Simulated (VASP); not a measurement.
Crystal: CdGa.

```
CELL_PARAMETERS angstrom
0.00000 2.84964 2.84964
2.84964 0.00000 2.84964
2.84964 2.84964 0.00000
ATOMIC_POSITIONS crystal
Cd 0.00000 0.00000 0.00000
Ga 0.75000 0.75000 0.75000
```

```yaml
Program: VASP 6.6.1
Task: relaxation of cell and atoms
Functional: PBE
Potentials_or_basis: VASP PAW PBE potentials, release 64 (Cd, Ga_d)
Cutoff: 600 eV
k_mesh: 6 × 6 × 6
Occupations: gaussian, width 0.1 eV
Spin: no spin polarisation
```

At the start: pressure 15.2 GPa; volume 23.14 Å³/atom.

How do energy, volume and symmetry change on relaxing?

Over 3 steps the energy falls by 274.2 meV/atom and the volume is 30.66 Å³/atom (+32.5 %); space group F-43m (No. 216, to 0.1 Å) before and after.

The path:
```tsv
step	energy change (eV)	largest force (eV/Å)	pressure (GPa)	volume (Å³)
1	0.0000	0.0000	15.25	46.28
2	-0.5469	0.0000	-0.45	62.65
3	-0.5484	0.0000	0.11	61.32
```

Final structure:
```
Cd Ga
1.0
     0.00000    3.12983    3.12983
     3.12983    0.00000    3.12983
     3.12983    3.12983    0.00000
Cd Ga
1 1
Cartesian
  0.0000 0.0000 0.0000
  4.6947 4.6947 4.6947
```

Caveat: the volume moved by over 15 % at a fixed basis, so the end points are rough.

Time and hardware: the PBE cell relaxation behind this (2 atoms in its input) took 60 s of wall time on one MPI rank of Intel Xeon 8481C. Launch command: `mpirun -np 1 vasp_std > vasp.out`. The host was shared with other jobs, which can slow a run.
